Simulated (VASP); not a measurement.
Crystal: Y3Ge.

```xyz
4
Lattice="-2.2654 2.2654 5.1970 2.2654 -2.2654 5.1970 2.2654 2.2654 -5.1970" Properties=species:S:1:pos:R:3 pbc="T T T"
Y     0.0000    0.0000    5.1970
Y     2.2654    0.0000    2.5985
Y     0.0000    2.2654    2.5985
Ge    0.0000    0.0000    0.0000
```

Base run:

| Property | Result |
| --- | --- |
| Program | VASP 6.6.1 |
| Functional | BLYP |
| Potentials or basis | VASP PAW PBE potentials, release 64 (Y_sv, Ge_d) |
| Cutoff | 520 eV |
| k mesh | 5 × 5 × 5 |
| Occupations | fermi-dirac, width 0.05 eV |
| Spin | no spin polarisation |

Its results: band gap on the k mesh zero (an odd number of electrons rules out a gap without spin polarisation); pressure 2.0 GPa.

Question: The run is repeated on the same cell with these changes: functional from BLYP to revPBE. What comes out?

Answer: Band gap on the k mesh zero (an odd number of electrons rules out a gap without spin polarisation); pressure 1.1 GPa.

Caveats: the PAW data sets were made with another functional, which shifts forces and pressure a little.

Wall time of the runs with 4 atoms in the input: revPBE single point, 8.2 min on one MPI rank of virtual AMD Turin; BLYP single point, 19 min on one MPI rank of Intel Xeon 8481C. Launch command: `mpirun -np 1 vasp_std > vasp.out`. The times give a sense of scale, and aren't a controlled comparison. The hosts were shared, so the times are rough.
